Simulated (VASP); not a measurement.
# Se (Im-3m) in VASP: single point with PBEsol+D3(BJ)

Aim: the single point of Se with PBEsol+D3(BJ).

Everything below comes from runs of VASP 6.6.1. Logs are shortened: lines on timing, memory, paths and dates and some standing lists are left out, and cuts for length are marked.

## (1) The cell of the first run

It takes space group Im-3m (No. 229, cubic). Conventional cell: a = 2.958 Å, b = 2.958 Å, c = 2.958 Å, α = 90.00°, β = 90.00°, γ = 90.00°. Within 3.4 Å of Se (site symmetry m-3m) lie 14 Se at 2.56 to 2.96 Å.

This isn't the form of Se at room conditions, which is trigonal, of chains.

## (2) Single point, PBEsol+D3(BJ)

INCAR reads:

```
PREC = Accurate ; ENCUT = 500
EDIFF = 1E-6 ; ISMEAR = 0
SIGMA = 0.1 ; LREAL = False
LASPH = True ; NELM = 120
ALGO = Normal ; ISIF = 2
LWAVE = False ; LCHARG = True
GGA = PS ; IVDW = 12
LELF = True ; LVHAR = True
NBANDS = 9 ; GGA_COMPAT = False
```

KPOINTS reads:

```
regular mesh
0
Gamma
  20 20 20
```

POSCAR reads:

```
Se
1.0
   -1.4791377796      1.4791377796      1.4791377796
    1.4791377796     -1.4791377796      1.4791377796
    1.4791377796      1.4791377796     -1.4791377796
Se
1
Direct
    0.0000000000      0.0000000000      0.0000000000
```

Potentials or basis: VASP PAW PBE potentials, release 64 (Se).

Command:

```console
cat potpaw_PBE.64/Se/POTCAR > POTCAR
mpirun -np 1 vasp_std > vasp.out
```

OUTCAR:

```text
PREC = Accurate
   ENCUT = 500
   EDIFF = 1E-6
   ISMEAR = 0
   LREAL = False
   LASPH = True
   NELM = 120
   ISIF = 2
   GGA = PS
   IVDW = 12
 IVDW          = 12

 ion  position               nearest neighbor table
   1  0.000  0.000  0.000-

  LATTYP: Found a body centered cubic cell.
 ALAT       =     2.9582755592

  Lattice vectors:

 A1 = (  -1.4791377796,   1.4791377796,   1.4791377796)
 A2 = (   1.4791377796,  -1.4791377796,   1.4791377796)
 A3 = (   1.4791377796,   1.4791377796,  -1.4791377796)

Analysis of symmetry for initial positions (statically):
=====================================================================
 Subroutine PRICEL returns:
 Original cell was already a primitive cell.

 Routine SETGRP: Setting up the symmetry group for a
 body centered cubic supercell.

 Subroutine GETGRP returns: Found 48 space group operations
 (whereof 48 operations were pure point group operations)
 out of a pool of 48 trial point group operations.

The static configuration has the point symmetry O_h .

Analysis of symmetry for dynamics (positions and initial velocities):
=====================================================================
 Subroutine PRICEL returns:
 Original cell was already a primitive cell.

 Routine SETGRP: Setting up the symmetry group for a
 body centered cubic supercell.

 Subroutine GETGRP returns: Found 48 space group operations
 (whereof 48 operations were pure point group operations)
 out of a pool of 48 trial point group operations.

The dynamic configuration has the point symmetry O_h .

 Subroutine INISYM returns: Found 48 space group operations
 (whereof 48 operations are pure point group operations),
 and found     1 'primitive' translations

----------------------------------------------------------------------------------------

                                     Primitive cell

  volume of cell :      12.9445

  direct lattice vectors                    reciprocal lattice vectors
    -1.479137780  1.479137780  1.479137780     0.000000000  0.338034771  0.338034771
     1.479137780 -1.479137780  1.479137780     0.338034771  0.000000000  0.338034771
     1.479137780  1.479137780 -1.479137780     0.338034771  0.338034771  0.000000000

  length of vectors
     2.561941786  2.561941786  2.561941786     0.478053357  0.478053357  0.478053357

  position of ions in fractional coordinates (direct lattice)
     0.000000000  0.000000000  0.000000000

  ion indices of the primitive-cell ions
   primitive index   ion index
                 1           1

----------------------------------------------------------------------------------------

 KPOINTS: regular mesh

Automatic generation of k-mesh.
 Grid dimensions read from file:
 generate k-points for:   20   20   20

 Generating k-lattice:

  Cartesian coordinates                     Fractional coordinates (reciprocal lattice)
     0.000000000  0.016901739  0.016901739     0.050000000  0.000000000  0.000000000
     0.016901739  0.000000000  0.016901739     0.000000000  0.050000000  0.000000000
     0.016901739  0.016901739  0.000000000     0.000000000  0.000000000  0.050000000

  Length of vectors
     0.023902668  0.023902668  0.023902668

  Shift w.r.t. Gamma in fractional coordinates (k-lattice)
     0.000000000  0.000000000  0.000000000

 Subroutine IBZKPT returns following result:
 ===========================================

 Found    256 irreducible k-points:

 Following reciprocal coordinates:
            Coordinates               Weight
  0.000000  0.000000  0.000000      1.000000
  0.050000  0.000000  0.000000     12.000000
  0.100000  0.000000  0.000000     12.000000
  0.150000  0.000000  0.000000     12.000000
  0.200000  0.000000  0.000000     12.000000
  0.250000  0.000000  0.000000     12.000000
[... 16 lines left out ...]
  0.200000  0.100000 -0.000000     48.000000
  0.250000  0.100000  0.000000     48.000000
 [... further k-points ...]
   k-points           NKPTS =    256   k-points in BZ     NKDIM =    256   number of bands    NBANDS=      9
   number of dos      NEDOS =    301   number of ions     NIONS =      1
   total plane-waves  NPLWV =   8000
   dimension x,y,z NGX =    20 NGY =   20 NGZ =   20
   dimension x,y,z NGXF=    40 NGYF=   40 NGZF=   40
   ions per type =               1
   NGX,Y,Z   is equivalent  to a cutoff of  12.98, 12.98, 12.98 a.u.
   NGXF,Y,Z  is equivalent  to a cutoff of  25.96, 25.96, 25.96 a.u.
 SYSTEM =  unknown system
   PREC   = accura    normal or accurate (medium, high low for compatibility)
   ISTART =      0    job   : 0-new  1-cont  2-samecut
   ICHARG =      2    charge: 1-file 2-atom 10-const
   ISPIN  =      1    spin polarized calculation?
   LNONCOLLINEAR =      F non collinear calculations
   LSORBIT =      F    spin-orbit coupling
   LASPH  =      T    aspherical Exc in radial PAW
   ENCUT  =  500.0 eV  36.75 Ry    6.06 a.u.   4.67  4.67  4.67*2*pi/ulx,y,z
   NELM   =    120;   NELMIN=  2; NELMDL= -5     # of ELM steps
   EDIFF  = 0.1E-05   stopping-criterion for ELM
   LREAL  =      F    real-space projection
   EDIFFG = 0.1E-04   stopping-criterion for IOM
   NSW    =      0    number of steps for IOM
   IBRION =     -1    ionic relax: 0-MD 1-quasi-New 2-CG
   NFREE  =      0    steps in history (QN), initial steepest desc. (CG)
   ISIF   =      2    stress and relaxation
   ISYM   =      2    0-nonsym 1-usesym 2-fastsym
   POTIM  = 0.5000    time-step for ionic-motion
   TEBEG  =    0.0;   TEEND  =   0.0 temperature during run
   PSTRESS=    0.0 pullay stress
   NELECT =       6.0000    total number of electrons
   NUPDOWN=      -1.0000    fix difference up-down
   EMIN   =  10.00;   EMAX   =-10.00  energy-range for DOS
   EFERMI =   0.00;   METHOD = LEGACY
   ISMEAR =     0;   SIGMA  =   0.10  broadening in eV -4-tet -1-fermi 0-gaus
   EFERMI_NEDOS =   21; number of points for ismear=-14 and -15
   IALGO  =     38    algorithm
   IMIX   =      4    mixing-type and parameters
     AMIX     =   0.40;   BMIX     =  1.00
     AMIX_MAG =   1.60;   BMIX_MAG =  1.00
  volume/ion in A,a.u.               =      12.94        87.35
  Fermi-wavevector in a.u.,A,eV,Ry     =   1.266961  2.394209 21.839942  1.605190
  Thomas-Fermi vector in A             =   2.400134
   LORBIT       =      0    0 simple, 1 ext, 2 COOP (PROOUT), +10 PAW based schemes
   GGA     = PS    functional components
   LHFCALC =     F    Hartree Fock is set to
   AEXX    =    0.0000 exact exchange contribution
   IVDW    =    12    specifies the selected vdW correction
   LEPSILON=     F    determine dielectric tensor
   LRPA    =     F    only Hartree local field effects (RPA)
 non-spin polarized calculation
 Gauss-broadening in eV      SIGMA  =   0.10
  energy-cutoff  :      500.00
  volume of cell :       12.94
 maximum number of plane-waves:       370
   NGX =  9   NGY =  9   NGZ =  9

 number of electron       6.0000001 magnetization

 Free energy of the ion-electron system (eV)
  ---------------------------------------------------
  ext. energy  EPLUGINS =         0.00000000
  ---------------------------------------------------
  free energy    TOTEN  =        -2.23775031 eV

  energy without entropy =       -2.23360970  energy(sigma->0) =       -2.23568001

 E-fermi :  12.2422     XC(G=0): -12.8495

 val. band max:       12.2321504340   @ k =  -0.2000   0.3000   0.0500
 cond. band min:      12.2431703870   @ k =   0.5000   0.5000   0.0500
 fundamental gap:      0.0110199530
 Fermi energy:        12.2421839446

 k-point     1 :       0.0000    0.0000    0.0000
  band No.  band energies     occupation
      1      -9.3019      2.00000
      2      18.2627      0.00000
      3      18.2627      0.00000
      4      18.2627      0.00000
      5      25.7679      0.00000
      6      25.7679      0.00000
      7      25.7679      0.00000
      8      29.3606      0.00000
      9      29.3606      0.00000

 k-point     2 :       0.0500    0.0000    0.0000
  band No.  band energies     occupation
      1      -9.2185      2.00000
      2      17.6520      0.00000
      3      17.9636      0.00000
      4      18.1980      0.00000
      5      25.3349      0.00000
      6      25.5976      0.00000
      7      26.2140      0.00000
      8      28.2238      0.00000
      9      28.7759      0.00000

 k-point     3 :       0.1000    0.0000    0.0000
  band No.  band energies     occupation
      1      -8.9685      2.00000
      2      16.0940      0.00000
      3      17.2309      0.00000
      4      18.0089      0.00000
      5      24.4197      0.00000
      6      24.7751      0.00000
      7      27.3875      0.00000
      8      27.9241      0.00000
      9      28.1907      0.00000

 k-point     4 :       0.1500    0.0000    0.0000
  band No.  band energies     occupation
      1      -8.5526      2.00000
      2      14.0431      0.00000
      3      16.3288      0.00000
      4      17.7131      0.00000
      5      23.4264      0.00000
      6      23.6548      0.00000
      7      27.9188      0.00000
      8      28.2956      0.00000
      9      29.0247      0.00000

 k-point     5 :       0.2000    0.0000    0.0000
  band No.  band energies     occupation
      1      -7.9724      2.00000
      2      11.8013      2.00000
      3      15.4215      0.00000
      4      17.3435      0.00000
      5      22.5003      0.00000
      6      22.6196      0.00000
      7      27.9718      0.00000
      8      28.8859      0.00000
      9      30.9612      0.00000

 k-point     6 :       0.2500    0.0000    0.0000
  band No.  band energies     occupation
      1      -7.2308      2.00000
      2       9.5310      2.00000
      3      14.5911      0.00000
      4      16.9438      0.00000
      5      21.6908      0.00000
      6      21.7426      0.00000
      7      28.3260      0.00000
      8      29.6107      0.00000
      9      33.1151      0.00000
[... 169 lines left out ...]
 k-point    21 :       0.1000    0.1000    0.0000
  band No.  band energies     occupation
      1      -8.3036      2.00000
      2      13.4395      0.00000
      3      15.4501      0.00000
      4      17.0002      0.00000
      5      23.4401      0.00000
      6      24.1527      0.00000
      7      27.0720      0.00000
      8      28.4428      0.00000
      9      30.3173      0.00000

 k-point    22 :       0.1500    0.1000    0.0000
  band No.  band energies     occupation
      1      -7.7244      2.00000
      2      11.6068      2.00000
      3      14.2005      0.00000
      4      16.4674      0.00000
      5      22.8338      0.00000
      6      23.8335      0.00000
      7      27.1451      0.00000
      8      29.4934      0.00000
      9      31.2922      0.00000

 k-point    23 :       0.2000    0.1000   -0.0000
  band No.  band energies     occupation
      1      -6.9846      2.00000
      2       9.5496      2.00000
      3      13.1659      0.00000
      4      15.9499      0.00000
      5      22.1832      0.00000
      6      23.5638      0.00000
      7      27.2227      0.00000
      8      31.0769      0.00000
      9      32.3439      0.00000

 k-point    24 :       0.2500    0.1000    0.0000
  band No.  band energies     occupation
      1      -6.0902      2.00000
      2       7.4454      2.00000
      3      12.3487      0.13182
      4      15.4739      0.00000
      5      21.5839      0.00000
      6      23.3139      0.00000
      7      27.5501      0.00000
      8      32.5256      0.00000
      9      33.8839      0.00000

 [... further k-points ...]

------------------------ aborting loop because EDIFF is reached ----------------------------------------

 Edisp (eV)   -0.58992

 E8    (eV) :    -0.3734

  FORCE on cell =-STRESS in cart. coord.  units (eV):
  Direction    XX          YY          ZZ          XY          YZ          ZX
  --------------------------------------------------------------------------------------
  -------------------------------------------------------------------------------------
  Total       6.15295     6.15295     6.15295    -0.00000     0.00000     0.00000
  in kB     761.56653   761.56653   761.56653    -0.00000     0.00000     0.00000
  external pressure =      761.57 kB  Pullay stress =        0.00 kB

 VOLUME and BASIS-vectors are now :
 -----------------------------------------------------------------------------
  energy-cutoff  :      500.00
  volume of cell :       12.94
      direct lattice vectors                 reciprocal lattice vectors
    -1.479137780  1.479137780  1.479137780     0.000000000  0.338034771  0.338034771
     1.479137780 -1.479137780  1.479137780     0.338034771  0.000000000  0.338034771
     1.479137780  1.479137780 -1.479137780     0.338034771  0.338034771  0.000000000

 POSITION                                       TOTAL-FORCE (eV/Angst)
 -----------------------------------------------------------------------------------
      0.00000      0.00000      0.00000         0.000000     -0.000000     -0.000000
 -----------------------------------------------------------------------------------
    total drift:                                0.000000      0.000000     -0.000000

  FREE ENERGIE OF THE ION-ELECTRON SYSTEM (eV)
  ---------------------------------------------------
  free  energy   TOTEN  =        -2.8276750105 eV

  energy  without entropy=       -2.8235344043  energy(sigma->0) =       -2.82560471
```

Run time: 20 s. Hardware: 1 thread of Intel Xeon 8481C, shared host; peak memory 0.16 GiB.

Results:

| Quantity | Value |
| --- | --- |
| Free energy | -2.8277 eV |
| Pressure | 76.2 GPa |
| Band gap on the k mesh | zero (bands 3 and 4 overlap by 13.02 eV) |
| Dispersion energy per atom | -0.590 eV |

Caveat: the cell stands under pressure; the PAW data sets were made with another functional, which shifts forces and pressure a little.
